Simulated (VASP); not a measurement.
# Mg (P4/nmm) in VASP: single point with LDA

Aim: the single point of Mg with LDA.

All numbers are computed with VASP 6.6.1; they aren't measurements. Logs are shortened: lines on timing, memory, paths and dates and some standing lists are left out, and cuts for length are marked.

## (1) The cell of the first run

It takes space group P4/nmm (No. 129, tetragonal). Conventional cell: a = 4.106 Å, b = 4.106 Å, c = 5.798 Å, α = 90.00°, β = 90.00°, γ = 90.00°. Mg (site symmetry 4mm) has 12 Mg at 4.00 to 4.21 Å within 5.3 Å.

## (2) Single point, LDA

The input, INCAR:

```
SYSTEM = Mg
PREC = Accurate ; ENCUT = 600
EDIFF = 1E-6 ; ISMEAR = 1
SIGMA = 0.05 ; LREAL = .False.
LASPH = .True. ; NELM = 120
ALGO = Normal ; ISIF = 2
LWAVE = .False. ; LCHARG = .False.
GGA = CA ; NBANDS = 9
GGA_COMPAT = .False.
```

The input, KPOINTS:

```
regular mesh
0
Gamma
  6 6 4
  0 0 0
```

The input, POSCAR:

```
Mg
1.0
    4.1055060000      0.0000000000      0.0000000000
    0.0000000000      4.1055060000      0.0000000000
    0.0000000000      0.0000000000      5.7975110000
Mg
2
Direct
    0.5000000000      0.0000000000      0.7375690000
    0.0000000000      0.5000000000      0.2624310000
```

Potentials or basis: VASP PAW LDA potentials, release 64 (Mg).

Command:

```console
$ cat potpaw_LDA.64/Mg/POTCAR > POTCAR
$ mpirun -np 1 vasp_std > vasp.out
```

OUTCAR:

```text
SYSTEM = Mg
   PREC = Accurate
   ENCUT = 600
   EDIFF = 1E-6
   ISMEAR = 1
   LREAL = .False.
   LASPH = .True.
   NELM = 120
   ISIF = 2
   GGA = CA

 ion  position               nearest neighbor table
   1  0.500  0.000  0.738-
   2  0.000  0.500  0.262-

  LATTYP: Found a simple tetragonal cell.
 ALAT       =     4.1055060000
 C/A-ratio  =     1.4121306850

  Lattice vectors:

 A1 = (   4.1055060000,   0.0000000000,   0.0000000000)
 A2 = (   0.0000000000,   4.1055060000,   0.0000000000)
 A3 = (   0.0000000000,   0.0000000000,   5.7975110000)

Analysis of symmetry for initial positions (statically):
=====================================================================
 Subroutine PRICEL returns:
 Original cell was already a primitive cell.

 Routine SETGRP: Setting up the symmetry group for a
 simple tetragonal supercell.

 Subroutine GETGRP returns: Found 16 space group operations
 (whereof  8 operations were pure point group operations)
 out of a pool of 16 trial point group operations.

The static configuration has the point symmetry D_2d.
 The point group associated with its full space group is D_4h.

Analysis of symmetry for dynamics (positions and initial velocities):
=====================================================================
 Subroutine PRICEL returns:
 Original cell was already a primitive cell.

 Routine SETGRP: Setting up the symmetry group for a
 simple tetragonal supercell.

 Subroutine GETGRP returns: Found 16 space group operations
 (whereof  8 operations were pure point group operations)
 out of a pool of 16 trial point group operations.

The dynamic configuration has the point symmetry D_2d.
 The point group associated with its full space group is D_4h.

 Subroutine INISYM returns: Found 16 space group operations
 (whereof  8 operations are pure point group operations),
 and found     1 'primitive' translations

----------------------------------------------------------------------------------------

                                     Primitive cell

  volume of cell :      97.7181

  direct lattice vectors                    reciprocal lattice vectors
     4.105506000  0.000000000  0.000000000     0.243575335  0.000000000  0.000000000
     0.000000000  4.105506000  0.000000000     0.000000000  0.243575335  0.000000000
     0.000000000  0.000000000  5.797511000     0.000000000  0.000000000  0.172487814

  length of vectors
     4.105506000  4.105506000  5.797511000     0.243575335  0.243575335  0.172487814

  position of ions in fractional coordinates (direct lattice)
     0.500000000  0.000000000  0.737569000
     0.000000000  0.500000000  0.262431000

  ion indices of the primitive-cell ions
   primitive index   ion index
                 1           1
                 2           2

----------------------------------------------------------------------------------------

 KPOINTS: regular mesh

Automatic generation of k-mesh.
 Grid dimensions read from file:
 generate k-points for:    6    6    4

 Generating k-lattice:

  Cartesian coordinates                     Fractional coordinates (reciprocal lattice)
     0.040595889  0.000000000  0.000000000     0.166666667  0.000000000  0.000000000
     0.000000000  0.040595889  0.000000000     0.000000000  0.166666667  0.000000000
     0.000000000  0.000000000  0.043121954     0.000000000  0.000000000  0.250000000

  Length of vectors
     0.040595889  0.040595889  0.043121954

  Shift w.r.t. Gamma in fractional coordinates (k-lattice)
     0.000000000  0.000000000  0.000000000

 Subroutine IBZKPT returns following result:
 ===========================================

 Found     30 irreducible k-points:

 Following reciprocal coordinates:
            Coordinates               Weight
  0.000000  0.000000  0.000000      1.000000
  0.166667  0.000000  0.000000      4.000000
  0.333333  0.000000  0.000000      4.000000
  0.500000  0.000000  0.000000      2.000000
  0.166667  0.166667  0.000000      4.000000
  0.333333  0.166667  0.000000      8.000000
[... 16 lines left out ...]
  0.333333  0.000000  0.500000      4.000000
  0.500000  0.000000  0.500000      2.000000
 [... further k-points ...]
   k-points           NKPTS =     30   k-points in BZ     NKDIM =     30   number of bands    NBANDS=      9
   number of dos      NEDOS =    301   number of ions     NIONS =      2
   total plane-waves  NPLWV =  62208
   dimension x,y,z NGX =    36 NGY =   36 NGZ =   48
   dimension x,y,z NGXF=    72 NGYF=   72 NGZF=   96
   ions per type =               2
   NGX,Y,Z   is equivalent  to a cutoff of  14.58, 14.58, 13.76 a.u.
   NGXF,Y,Z  is equivalent  to a cutoff of  29.16, 29.16, 27.53 a.u.
 SYSTEM =  Mg
   PREC   = accura    normal or accurate (medium, high low for compatibility)
   ISTART =      0    job   : 0-new  1-cont  2-samecut
   ICHARG =      2    charge: 1-file 2-atom 10-const
   ISPIN  =      1    spin polarized calculation?
   LNONCOLLINEAR =      F non collinear calculations
   LSORBIT =      F    spin-orbit coupling
   LASPH  =      T    aspherical Exc in radial PAW
   ENCUT  =  600.0 eV  44.10 Ry    6.64 a.u.   8.20  8.20 11.58*2*pi/ulx,y,z
   NELM   =    120;   NELMIN=  2; NELMDL= -5     # of ELM steps
   EDIFF  = 0.1E-05   stopping-criterion for ELM
   LREAL  =      F    real-space projection
   EDIFFG = 0.1E-04   stopping-criterion for IOM
   NSW    =      0    number of steps for IOM
   IBRION =     -1    ionic relax: 0-MD 1-quasi-New 2-CG
   NFREE  =      0    steps in history (QN), initial steepest desc. (CG)
   ISIF   =      2    stress and relaxation
   ISYM   =      2    0-nonsym 1-usesym 2-fastsym
   POTIM  = 0.5000    time-step for ionic-motion
   TEBEG  =    0.0;   TEEND  =   0.0 temperature during run
   PSTRESS=    0.0 pullay stress
   NELECT =       4.0000    total number of electrons
   NUPDOWN=      -1.0000    fix difference up-down
   EMIN   =  10.00;   EMAX   =-10.00  energy-range for DOS
   EFERMI =   0.00;   METHOD = LEGACY
   ISMEAR =     1;   SIGMA  =   0.05  broadening in eV -4-tet -1-fermi 0-gaus
   EFERMI_NEDOS =   21; number of points for ismear=-14 and -15
   IALGO  =     38    algorithm
   IMIX   =      4    mixing-type and parameters
     AMIX     =   0.40;   BMIX     =  1.00
     AMIX_MAG =   1.60;   BMIX_MAG =  1.00
  volume/ion in A,a.u.               =      48.86       329.72
  Fermi-wavevector in a.u.,A,eV,Ry     =   0.564204  1.066192  4.331097  0.318327
  Thomas-Fermi vector in A             =   1.601667
   LORBIT       =      0    0 simple, 1 ext, 2 COOP (PROOUT), +10 PAW based schemes
   GGA     = CA    functional components
   LHFCALC =     F    Hartree Fock is set to
   AEXX    =    0.0000 exact exchange contribution
   IVDW    =     0    specifies the selected vdW correction
   LEPSILON=     F    determine dielectric tensor
   LRPA    =     F    only Hartree local field effects (RPA)
 non-spin polarized calculation
 Methfessel and Paxton  Order N= 1 SIGMA  =   0.05
  energy-cutoff  :      600.00
  volume of cell :       97.72
 maximum number of plane-waves:      3320
 NGX is ok and might be reduce to    36
   NGX = 17   NGY = 17   NGZ = 23

 number of electron       4.0000000 magnetization

 Free energy of the ion-electron system (eV)
  ---------------------------------------------------
  ext. energy  EPLUGINS =         0.00000000
  ---------------------------------------------------
  free energy    TOTEN  =        -1.70312067 eV

  energy without entropy =       -1.70225363  energy(sigma->0) =       -1.70283165

 E-fermi :  -0.3531     XC(G=0):  -6.4947

 val. band max:       -0.3718963408   @ k =   0.1667   0.0000   0.0000
 cond. band min:      -0.3527108289   @ k =   0.5000   0.5000   0.2500
 fundamental gap:      0.0191855119
 Fermi energy:        -0.3531052904

 k-point     1 :       0.0000    0.0000    0.0000
  band No.  band energies     occupation
      1      -4.6938      2.00000
      2      -0.5306      2.00001
      3      -0.1837     -0.00002
      4       3.5768      0.00000
      5       3.5768      0.00000
      6       4.4966      0.00000
      7       4.7483      0.00000
      8       7.0530      0.00000
      9       7.0650      0.00000

 k-point     2 :       0.1667    0.0000    0.0000
  band No.  band energies     occupation
      1      -4.4503      2.00000
      2      -0.3719      1.58903
      3       0.0502     -0.00000
      4       1.5566      0.00000
      5       3.7959      0.00000
      6       4.8645      0.00000
      7       5.3920      0.00000
      8       5.5081      0.00000
      9       7.0967      0.00000

 k-point     3 :       0.3333    0.0000    0.0000
  band No.  band energies     occupation
      1      -3.7241      2.00000
      2      -0.9775      2.00000
      3       0.7501      0.00000
      4       0.7639      0.00000
      5       3.4318      0.00000
      6       3.5275      0.00000
      7       4.4448      0.00000
      8       5.5832      0.00000
      9       6.6536      0.00000

 k-point     4 :       0.5000    0.0000    0.0000
  band No.  band energies     occupation
      1      -2.5330      2.00000
      2      -2.5330      2.00000
      3       1.7827      0.00000
      4       1.7827      0.00000
      5       1.9633      0.00000
      6       1.9633      0.00000
      7       5.4793      0.00000
      8       5.4793      0.00000
      9       6.7549      0.00000
[... 205 lines left out ...]
 k-point    22 :       0.1667    0.0000    0.5000
  band No.  band energies     occupation
      1      -3.4990      2.00000
      2      -3.2058      2.00000
      3       2.2926      0.00000
      4       2.5534      0.00000
      5       4.6347      0.00000
      6       4.7588      0.00000
      7       4.9266      0.00000
      8       4.9533      0.00000
      9       6.0955      0.00000

 k-point    23 :       0.3333    0.0000    0.5000
  band No.  band energies     occupation
      1      -2.7929      2.00000
      2      -2.5104      2.00000
      3       0.2255     -0.00000
      4       0.4987     -0.00000
      5       5.2398      0.00000
      6       5.3497      0.00000
      7       5.5155      0.00000
      8       5.5276      0.00000
      9       6.7798      0.00000

 k-point    24 :       0.5000    0.0000    0.5000
  band No.  band energies     occupation
      1      -1.8385      2.00000
      2      -1.8385      2.00000
      3      -0.9128      2.00000
      4      -0.9128      2.00000
      5       5.9281      0.00000
      6       5.9281      0.00000
      7       5.9646      0.00000
      8       5.9646      0.00000
      9       7.5480      0.00000

 [... further k-points ...]

------------------------ aborting loop because EDIFF is reached ----------------------------------------

  FORCE on cell =-STRESS in cart. coord.  units (eV):
  Direction    XX          YY          ZZ          XY          YZ          ZX
  --------------------------------------------------------------------------------------
  -------------------------------------------------------------------------------------
  Total       -2.7037902     -2.7037902     -2.6410027      0.0000000      0.0000000      0.0000000
  in kB      -44.3311099    -44.3311099    -43.3016518      0.0000000      0.0000000      0.0000000
  external PRESSURE =     -43.9879572 kB  Pullay stress =       0.0000000 kB

 VOLUME and BASIS-vectors are now :
 -----------------------------------------------------------------------------
  energy-cutoff  :      600.00
  volume of cell :       97.72
      direct lattice vectors                 reciprocal lattice vectors
     4.105506000  0.000000000  0.000000000     0.243575335  0.000000000  0.000000000
     0.000000000  4.105506000  0.000000000     0.000000000  0.243575335  0.000000000
     0.000000000  0.000000000  5.797511000     0.000000000  0.000000000  0.172487814

 POSITION                                       TOTAL-FORCE (eV/Angst)
 -----------------------------------------------------------------------------------
      2.05275      0.00000      4.27606         0.000000      0.000000     -0.026228
      0.00000      2.05275      1.52145        -0.000000      0.000000      0.026228
 -----------------------------------------------------------------------------------
    total drift:                                0.000000     -0.000000     -0.000000

  FREE ENERGIE OF THE ION-ELECTRON SYSTEM (eV)
  ---------------------------------------------------
  free  energy   TOTEN  =        -1.7031206657 eV

  energy  without entropy=       -1.7022536331  energy(sigma->0) =       -1.70283165
```

Run time: 21 s. Hardware: 1 thread of Intel Xeon 8259CL, shared host; peak memory 0.2 GiB.

Results:

```yaml
Free_energy: -1.7031 eV
Pressure: -4.4 GPa
Largest_force: 0.026 eV/Å
Band_gap_on_the_k_mesh: zero (band 2 reaches -0.06 eV, above the bottom of band 3 at -0.91 eV)
```

Forces on the atoms (eV/Å):
```
Mg   0.000  0.000 -0.026
Mg   0.000  0.000  0.026
```

Levels at points of the mesh, in eV from the Fermi level:
| k point | band 1 | band 2 | band 3 | band 4 | band 5 | band 6 |
| --- | --- | --- | --- | --- | --- | --- |
| (0.00, 0.00, 0.00) | -4.34 | -0.18 | 0.17 | 3.93 | 3.93 | 4.85 |
| (0.50, 0.00, 0.00) | -2.18 | -2.18 | 2.14 | 2.14 | 2.32 | 2.32 |
| (0.50, 0.50, 0.00) | -0.20 | -0.20 | 0.14 | 0.14 | 3.94 | 3.94 |
| (0.00, 0.00, 0.50) | -3.39 | -3.09 | 4.63 | 4.78 | 4.78 | 4.87 |
| (0.50, 0.00, 0.50) | -1.49 | -1.49 | -0.56 | -0.56 | 6.28 | 6.28 |
| (0.50, 0.50, 0.50) | 0.30 | 0.30 | 1.05 | 1.05 | 1.36 | 1.36 |
